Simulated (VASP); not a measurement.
Set up this calculation in VASP 6.6.1, as the native input.

| Item | Value |
| --- | --- |
| Task | relaxation of the atoms |
| Functional | PBE |
| Potentials or basis | VASP PAW PBE potentials, release 64 (H) |
| Cutoff | 450 eV |
| k mesh | 1 × 1 × 1 |
| Occupations | gaussian, width 0.01 eV |
| Spin | no spin polarisation |
| Dipole correction | no |
| Further INCAR settings | ALGO = Normal; EDIFF = 1e-07; NELMDL = -8; IBRION = 2; EDIFFG = -0.003; NSW = 100 |

The structure of H2 lies in POSCAR:

```
H
1.0
   10.0000000000      0.0000000000      0.0000000000
    0.0000000000     10.5000000000      0.0000000000
    0.0000000000      0.0000000000     11.0000000000
H
2
Direct
    0.0000000000      0.0000000000      0.0000000000
    0.0000000000      0.0000000000      0.0681818182
```

The input as run:

INCAR

```
ALGO = Normal
EDIFF = 1E-7
EDIFFG = -0.003
ENCUT = 450
GGA = PE
GGA_COMPAT = F
IBRION = 2
ISIF = 2
ISMEAR = 0
LASPH = T
LCHARG = F
LREAL = F
LWAVE = F
NELM = 120
NELMDL = -8
NELMIN = 4
NSW = 100
PREC = Accurate
SIGMA = 0.01
```

KPOINTS

```
k-points
0
Gamma
  1 1 1
```

Potentials or basis: VASP PAW PBE potentials, release 64 (H).

Command:

```console
$ cat potpaw_PBE.64/H/POTCAR > POTCAR
$ mpirun -np 1 vasp_gam > vasp.out
```

Results of the run:

The energy gained by relaxing is 0.0 meV/atom. The ionic steps are 3 and the gap between the frontier levels is 10.16 eV.

It took 59 s on 1 thread of Intel(R) Xeon(R) Platinum 8559C (Emerald Rapids), on a shared host, peak memory 0.83 GiB.
